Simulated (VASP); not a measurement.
Si, 2 atoms in the cell. The structure is orthorhombic, space group Imma (No. 74). The conventional cell has a = 4.591 Å, b = 4.947 Å, c = 2.695 Å, α = 90.00°, β = 90.00°, γ = 90.00°. Si (site symmetry mm2) has 10 Si at 2.47 to 3.36 Å within 3.4 Å. 

```yaml
Program: VASP 6.6.1
Task: single point
Functional: PBE
Potentials_or_basis: VASP PAW PBE potentials, release 64 (Si)
Cutoff: 500 eV
k_mesh: 8 × 8 × 8
Occupations: gaussian, width 0.1 eV
Spin: no spin polarisation
Dipole_correction: no
Further_INCAR_settings: ALGO = Normal; EDIFF = 1e-06; NBANDS = 11
```

Potentials or basis: VASP PAW PBE potentials, release 64 (Si).

Command:

```console
$ cat potpaw_PBE.64/Si/POTCAR > POTCAR
$ mpirun -np 1 vasp_std > vasp.out
```

Hardware: 1 thread of Intel Xeon 8481C, on a shared host.

Question: How long does it take, and how much memory?

Answer: Wall time 25 s on 1 thread of Intel Xeon 8481C (shared host), peak memory 0.16 GiB. Counts: scf iterations 10, k points 95.
